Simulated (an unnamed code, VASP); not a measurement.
# One calculation of W, two programs

INCAR

```
PREC = Accurate
ENCUT = 520
EDIFF = 1E-6
ISMEAR = 0
SIGMA = 0.6
LREAL = F
LASPH = T
NELM = 80
ALGO = Normal
ISIF = 2
LWAVE = F
LCHARG = T
GGA = CA
LELF = T
LVHAR = T
NBANDS = 13
```

Contents of KPOINTS:

```
regular mesh
0
Gamma
  14 14 14
```

Contents of POSCAR:

```
W
1.0
   -1.5676867250      1.5676867250      1.5676867250
    1.5676867250     -1.5676867250      1.5676867250
    1.5676867250      1.5676867250     -1.5676867250
W
1
Direct
    0.0000000000      0.0000000000      0.0000000000
```

Input for the unnamed code:

```yaml
crystal:
  lattice:
    - [-1.567686725, 1.567686725, 1.567686725]
    - [1.567686725, -1.567686725, 1.567686725]
    - [1.567686725, 1.567686725, -1.567686725]
  atoms:
    - { symbol: W, position: [0.0, 0.0, 0.0] }
hamiltonian:
  xc: lda
  pseudopotentials:
    kind: paw
    paw:
      W: "pseudopotentials/W.paw"
basis:
  ecutwfc: 420
  fft_grid_basis: typed
kpoints:
  mp_grid: { grid: [14, 14, 14], shift: [0, 0, 0] }
magnetization:
  spin_polarized: false
scf:
  occupations: { method: gaussian, width: 0.6 }
  lower_state_search: "off"
output:
  stress: true
```

Alike in both runs: task single point; functional LDA; k mesh 14 × 14 × 14; occupations gaussian, width 0.6 eV; no spin polarisation.

|  | VASP | unnamed code |
| --- | --- | --- |
| version | VASP 6.6.1 | unnamed code |
| potentials or method | VASP PAW LDA potentials, release 64 (W_sv), cutoff 520 eV | plane waves (420 eV) with PAW, scalar-relativistic |
| valence electrons in the cell | 14 | 14 |

|  | VASP | unnamed code | unnamed code less VASP |
| --- | --- | --- | --- |
| pressure (GPa) | 2.2 | 0.2 | -1.97 |

LDA's correlation is that of Perdew and Zunger in VASP and of Perdew and Wang (1992) in the unnamed code.

Neither program's run includes spin-orbit coupling.

Time and hardware:

- unnamed code: 0.56 s of wall time on 2 threads of an Arm Neoverse V2, started by `dft run input.yaml --threads 2 --pin off --max-ram 5120MiB --backend cpu --events-out ev --progress --plain --runs-dir out`.

Each run was timed once on a shared host, so it is rough. A run may also have computed things that aren't shown. The unnamed code was a development build. These times show the scale of the cost.
